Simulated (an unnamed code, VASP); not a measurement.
**FeNi3 in VASP and in the unnamed code**

Contents of INCAR:

```
SYSTEM = FeNi3
  PREC = Accurate
  ENCUT = 520
  EDIFF = 1E-6
  ISMEAR = 0
  SIGMA = 0.1
  LREAL = .FALSE.
  LASPH = .TRUE.
  NELM = 150
  ALGO = Normal
  ISIF = 2
  LWAVE = .FALSE.
  LCHARG = .FALSE.
  ISPIN = 2
  MAGMOM = 3.2 0.75 0.75 0.75
  LORBIT = 11
  LMAXMIX = 4
  GGA = PE
  NBANDS = 31
```

The input KPOINTS:

```
Automatic mesh
0
G
  12 12 12
  0 0 0
```

File POSCAR:

```
FeNi3
1.0
    3.4340199495      0.0000000000      0.0000000000
    0.0000000000      3.4340199495      0.0000000000
    0.0000000000      0.0000000000      3.4340199495
Fe Ni
1 3
Direct
    0.0000000000      0.0000000000      0.0000000000
    0.0000000000      0.5000000000      0.5000000000
    0.5000000000      0.0000000000      0.5000000000
    0.5000000000      0.5000000000      0.0000000000
```

Input for the unnamed code:

```yaml
crystal:
  lattice:
    - [3.4340199495, 0.0, 0.0]
    - [0.0, 3.4340199495, 0.0]
    - [0.0, 0.0, 3.4340199495]
  atoms:
    - { symbol: Fe, position: [0.0, 0.0, 0.0], spin: 3.2 }
    - { symbol: Ni, position: [0.0, 0.5, 0.5], spin: 0.75 }
    - { symbol: Ni, position: [0.5, 0.0, 0.5], spin: 0.75 }
    - { symbol: Ni, position: [0.5, 0.5, 0.0], spin: 0.75 }
basis:
  ecutwfc: 420
kpoints:
  mp_grid: { grid: [12, 12, 12] }
hamiltonian:
  xc: pbe
scf:
  occupations: { method: gaussian, width: 0.1 }
output:
  forces: true
  stress: true
  eigenvalues: true
  populations: true
magnetization:
  spin_polarized: true
```

Alike in both runs: task single point; functional PBE; k mesh 12 × 12 × 12; occupations gaussian, width 0.1 eV; collinear spin.

```csv
,VASP,unnamed code
version,VASP 6.6.1,unnamed code
potentials or method,"VASP PAW PBE potentials, release 64 (Fe, Ni)","scalar-relativistic, plane waves, PAW"
plane-wave cutoff (eV),520,420
valence electrons in the cell,38,70
```

The unnamed code gave:

| Quantity | Value |
| --- | --- |
| gap on the k mesh at the Fermi level (eV) | none |
| pressure (GPa) | 23.3 |
| net moment per atom (μB) | 1.18 |
| size of the moment on the site where the two differ most (μB) | 0.69 |

Task: Estimate VASP's values.

Result: gap on the k mesh at the Fermi level (eV): none; pressure (GPa): 23.0; net moment per atom (μB): 1.17; size of the moment on the site where the two differ most (μB): 0.63.

Site moments also hang on the region over which each program counts them. A gap of «none» marks a metal or a gap that the smearing closes. VASP's potentials hold 38 valence electrons a cell and the unnamed code's 70, so a difference there can come from the potentials and not from the codes.

Cost of the runs:

|  | VASP | unnamed code |
| --- | --- | --- |
| wall time | not given | 18 s |
| run on | 1 core | 1 thread |
| processor | Intel Xeon 8259CL | Intel Xeon Platinum 8559C (Emerald Rapids) |
| launch command | `mpirun -np 1 vasp_std > vasp.out` | `dft run input.yaml --threads 1 --pin off --max-ram 2560MiB --backend cpu --events-out ev --progress --plain --runs-dir out` |

Each time is that of a single run on a shared host, so it is rough. A run may also have computed things that aren't shown. The unnamed code was a development build.
